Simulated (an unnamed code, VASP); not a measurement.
# One calculation of Li4MoAs2, two programs

```
Li Mo As
1.0
    -2.30902    2.30902    6.46546
     2.30902   -2.30902    6.46546
     2.30902    2.30902   -6.46546
Li Mo As
4 1 2
Cartesian
  0.0000 2.3090 0.0000
  2.3090 0.0000 0.0000
  0.0000 0.0000 2.6335
  0.0000 0.0000 10.2974
  0.0000 0.0000 0.0000
  0.0000 0.0000 5.2221
  0.0000 0.0000 7.7088
```

Alike in both runs: functional PBE; k mesh 12 × 12 × 12; occupations gaussian, width 0.1 eV; no spin polarisation.

The unnamed code relaxed the structure, and its values are those at the end. VASP's run is a single point on that final structure, the one shown.

```csv
,VASP,unnamed code
version,VASP 6.6.1,unnamed code
potentials or method,"VASP PAW PBE potentials, release 64 (Li_sv, Mo_sv, As)","scalar-relativistic, plane waves, PAW"
plane-wave cutoff (eV),520,420
valence electrons in the cell,36,56
```

VASP gave:

* gap on the k mesh at the Fermi level (eV): none
* rms of the force components (eV/Å): 0.011

Problem. Which values does the unnamed code return?

Solution. gap on the k mesh at the Fermi level (eV): none; rms of the force components (eV/Å): 0.001.

A gap of «none» marks a metal or a gap that the smearing closes. With one functional, cell and mesh, what is left measures potentials, basis and numerics. VASP's potentials hold 36 valence electrons a cell and the unnamed code's 56, so a difference there can come from the potentials and not from the codes.

Noted on VASP's run: the cutoff is under 1.25 times that of the potentials, so the pressure is a little rough.

How long it took:

|  | unnamed code | VASP |
| --- | --- | --- |
| wall time | 6.5 min | not given |
| run on | 1 thread | 1 core |
| processor | virtual AMD Turin (Zen 5) | Intel Xeon 6975P-C (Granite Rapids) |
| launch command | `dft run input.yaml --threads 1 --pin off --max-ram 2560MiB --backend cpu --events-out ev --progress --plain --runs-dir out` | `mpirun -np 1 vasp_std > vasp.out` |

Each time is that of a single run on a host shared with other jobs, which can slow it. The unnamed code's time covers its whole relaxation, of 13 steps. The unnamed code was a development build.
